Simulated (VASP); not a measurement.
Input of a VASP 6.6.1 run:

File INCAR:

```
SYSTEM = SiS2
PREC     = Accurate       ! precision mode
ENCUT    = 520            ! plane-wave cutoff, eV
EDIFF    = 1E-7           ! SCF threshold, eV
ISMEAR   = -1             ! smearing method
SIGMA    = 0.02           ! smearing width, eV
LREAL    = .FALSE.        ! projectors in reciprocal space
LASPH    = .TRUE.         ! aspherical terms in the spheres
NELM     = 100            ! most SCF steps
ALGO     = Normal         ! electronic algorithm
ISIF     = 2              ! what is computed and relaxed
LWAVE    = .FALSE.        ! write WAVECAR
LCHARG   = .FALSE.        ! write CHGCAR
GGA      = PE             ! functional
NBANDS   = 15             ! bands
```

KPOINTS

```
regular mesh
0
G
  10 10 10
  0 0 0
```

Contents of POSCAR:

```
SiS2
1.0
    1.7069945821      0.9855337815      5.8295600291
   -1.7069945821      0.9855337815      5.8295600291
    0.0000000000     -1.9710675629      5.8295600291
Si S
1 2
Direct
   -0.0000602994     -0.0000602994     -0.0000602994
    0.4165909505      0.4165909505      0.4165909505
    0.2501360156      0.2501360156      0.2501360156
```

Potentials or basis: VASP PAW PBE potentials, release 64 (Si, S).

Launch:

```sh
$ cat potpaw_PBE.64/Si/POTCAR potpaw_PBE.64/S/POTCAR > POTCAR
$ mpirun -np 1 vasp_std > vasp.out
```

Task: Predict the band gap on the k mesh.

Result: 0.03 eV, indirect (least direct gap 0.60 eV).

Task: What does it give for the largest force?

Result: 0.088 eV/Å.

Task: Predict the pressure.

Result: -6.2 GPa.

Stress tensor (GPa, compression positive):
```
-10.14   0.00   0.00
  0.00 -10.14   0.00
  0.00   0.00   1.82
```

Caveat: the cell differs from its parent crystal (epitaxial xy strain +5.8%). A k mesh can miss the band edges.

Timing: the PBE single point behind this (3 atoms in its input) needed 2.5 min (wall time) on one MPI rank of Intel Xeon 6975P-C (Granite Rapids). The host was shared with other jobs.
